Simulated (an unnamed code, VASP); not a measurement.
## One calculation of TePb, two programs

The input INCAR:

```
PREC = Accurate
ENCUT = 500
EDIFF = 1E-6
ISMEAR = 0
SIGMA = 0.01
LREAL = False
LASPH = True
NELM = 120
ALGO = Normal
ISIF = 2
LWAVE = False
LCHARG = False
GGA = PE
NBANDS = 50
GGA_COMPAT = False
```

Contents of KPOINTS:

```
Automatic mesh
0
Gamma
  6 6 2
```

The input POSCAR:

```
TePb
1.0
    5.5857416224      0.0000000000      0.0000000000
   -2.7928708112      4.8373941440      0.0000000000
    0.0000000000      0.0000000000     13.4082895689
Pb Te
4 4
Direct
    0.0000000000      0.0000000000     -0.0256610509
    0.3333333333      0.6666666667      0.2295650227
    0.0000000000      0.0000000000      0.4743389491
    0.6666666667      0.3333333333      0.7295650227
    0.0000000000      0.0000000000      0.2099116064
    0.3333333333      0.6666666667      0.4611844218
    0.0000000000      0.0000000000      0.7099116064
    0.6666666667      0.3333333333      0.9611844218
```

Input for the unnamed code:

```yaml
crystal:
  lattice:
    - [5.5857416224, 0.0, 0.0]
    - [-2.7928708112, 4.837394144, 0.0]
    - [0.0, 0.0, 13.4082895689]
  atoms:
    - { symbol: Pb, position: [0.0, 0.0, -0.0256610509] }
    - { symbol: Pb, position: [0.3333333333, 0.6666666667, 0.2295650227] }
    - { symbol: Pb, position: [0.0, 0.0, 0.4743389491] }
    - { symbol: Pb, position: [0.6666666667, 0.3333333333, 0.7295650227] }
    - { symbol: Te, position: [0.0, 0.0, 0.2099116064] }
    - { symbol: Te, position: [0.3333333333, 0.6666666667, 0.4611844218] }
    - { symbol: Te, position: [0.0, 0.0, 0.7099116064] }
    - { symbol: Te, position: [0.6666666667, 0.3333333333, 0.9611844218] }
kpoints:
  mp_grid: { grid: [6, 6, 2] }
hamiltonian:
  xc: pbe
scf:
  occupations: { method: fixed }
  n_extra_bands: 6
output:
  forces: true
  stress: true
  eigenvalues: true
```

Alike in both runs: task single point; functional PBE; k mesh 6 × 6 × 2; no spin polarisation.

|  | VASP | unnamed code |
| --- | --- | --- |
| version | VASP 6.6.1 | unnamed code |
| potentials or method | VASP PAW PBE potentials, release 64 (Pb_d, Te) | plane waves, PAW |
| plane-wave cutoff (eV) | 500 | 420 |
| occupations | gaussian, width 0.01 eV | fixed |
| valence electrons in the cell | 80 | 120 |

```tsv
	VASP	unnamed code	unnamed code less VASP
gap on the k mesh at the Fermi level (eV)	1.23	1.23	+0.003
pressure (GPa)	-0.8	-0.8	+0.02
rms of the force components (eV/Å)	0.045	0.046	+0.0011
```

Atom by atom the forces differ by 0.001 eV/Å (rms over components). VASP's potentials hold 80 valence electrons a cell and the unnamed code's 120, so a difference there can come from the potentials and not from the codes.

Neither program's run includes spin-orbit coupling.

Cost of the runs:

- unnamed code: 15 s of wall time on 2 threads of an Arm Neoverse V1, started by `dft run input.yaml --threads 2 --pin off --max-ram 3686MiB --backend cpu --events-out ev --progress --plain --runs-dir out`.

Each run was timed once on a host shared with other jobs, which can slow it. A run may also have computed things that aren't shown. The unnamed code was a development build. These times show the scale of the cost.
